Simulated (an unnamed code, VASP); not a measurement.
Ni in VASP and in the unnamed code

INCAR

```
PREC     = Accurate       # precision mode
ENCUT    = 520            # plane-wave cutoff, eV
EDIFF    = 1E-6           # SCF threshold, eV
ISMEAR   = 0              # smearing method
SIGMA    = 1.0            # smearing width, eV
LREAL    = False          # projectors in reciprocal space
LASPH    = True           # aspherical terms in the spheres
NELM     = 150            # most SCF steps
ALGO     = Normal         # electronic algorithm
ISIF     = 2              # what is computed and relaxed
LWAVE    = False          # write WAVECAR
LCHARG   = True           # write CHGCAR
ISPIN    = 2              # spin polarisation
MAGMOM   = 0.607          # initial moments
LORBIT   = 11             # projections on sites
LMAXMIX  = 4              # l up to which the mixer works
GGA      = CA             # functional
LELF     = True           # ELF
LVHAR    = True         
NBANDS   = 15             # bands
```

Contents of KPOINTS:

```
regular mesh
0
Gamma
  16 16 16
```

POSCAR

```
Ni
1.0
    0.0000000000      1.7124646296      1.7124646296
    1.7124646296      0.0000000000      1.7124646296
    1.7124646296      1.7124646296      0.0000000000
Ni
1
Direct
    0.0000000000      0.0000000000      0.0000000000
```

Input for the unnamed code:

```yaml
crystal:
  lattice:
    - [0.0, 1.7124646296, 1.7124646296]
    - [1.7124646296, 0.0, 1.7124646296]
    - [1.7124646296, 1.7124646296, 0.0]
  atoms:
    - { symbol: Ni, position: [0.0, 0.0, 0.0], spin: 0.607 }
hamiltonian:
  xc: lda
  pseudopotentials:
    kind: paw
    paw:
      Ni: "pseudopotentials/Ni.paw"
basis:
  ecutwfc: 420
  fft_grid_basis: typed
kpoints:
  mp_grid: { grid: [16, 16, 16], shift: [0, 0, 0] }
magnetization:
  spin_polarized: true
scf:
  occupations: { method: gaussian, width: 1.0 }
  lower_state_search: "off"
output:
  stress: true
  write_density: true
  write_potential: true
  elf: true
  volumetric_format: npy
```

Alike in both runs: task single point; functional LDA; k mesh 16 × 16 × 16; occupations gaussian, width 1 eV; collinear spin.

```csv
,VASP,unnamed code
version,VASP 6.6.1,unnamed code
potentials or method,"VASP PAW LDA potentials, release 64 (Ni), cutoff 520 eV","plane waves (420 eV) with PAW, scalar-relativistic"
valence electrons in the cell,10,18
```

VASP gave:

| Item | Value |
| --- | --- |
| pressure (GPa) | 3.5 |
| net moment per atom (μB) | 0.00 |

**Question.** Which values does the unnamed code return?

**Answer.** Pressure (GPa): 3.6; net moment per atom (μB): 0.00.

LDA's correlation is that of Perdew and Zunger in VASP and of Perdew and Wang (1992) in the unnamed code. VASP's potentials hold 10 valence electrons a cell and the unnamed code's 18, so a difference there can come from the potentials and not from the codes. The unnamed code's warnings: seeded moment not kept.

How long it took:

- unnamed code: 4.5 s of wall time on 2 threads of an Arm Neoverse V2, started by `dft run input.yaml --threads 2 --pin off --max-ram 5120MiB --backend cpu --events-out ev --progress --plain --runs-dir out`.

Each run was timed once on a host shared with other jobs, which can slow it. A time includes anything else that the run computed. The unnamed code was a development build.
